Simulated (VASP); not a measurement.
GaP:

```xyz
2
Lattice="3.1864 0.0000 0.0000 0.0000 3.1864 0.0000 0.0000 0.0000 3.1864" Properties=species:S:1:pos:R:3 pbc="T T T"
Ga    0.0000    0.0000    0.0000
P     1.5932    1.5932    1.5932
```

Base run:

- Program: VASP 6.6.1
- Functional: PBEsol
- Potentials or basis: VASP PAW PBE potentials, release 64 (Ga_d, P)
- Cutoff: 500 eV
- k mesh: 8 × 8 × 8
- Occupations: fermi-dirac, width 0.02 eV
- Spin: no spin polarisation

Its results: band gap on the k mesh zero (bands 9 and 10 overlap by 3.65 eV); pressure -1.8 GPa.

The run is repeated on the same cell with these changes: functional from PBEsol to PBE; k mesh from 8 × 8 × 8 to 6 × 6 × 6. What comes out?

Band gap on the k mesh zero (bands 9 and 10 overlap by 3.08 eV); pressure 2.8 GPa.

Several settings changed at once.

Caveats: the structure was generated, so it needn't be the stable form of GaP; the PAW data sets were made with another functional, which shifts forces and pressure a little (at least some runs).

Wall-clock times with 2 atoms in the input: PBE single point, 6 s; PBEsol single point, 8.5 s. They ran on one MPI rank of AMD EPYC 7R43 (Zen 3). Launch command: `mpirun -np 1 vasp_std > vasp.out`. The times give a sense of scale, and aren't a controlled comparison. The hosts were shared with other jobs.
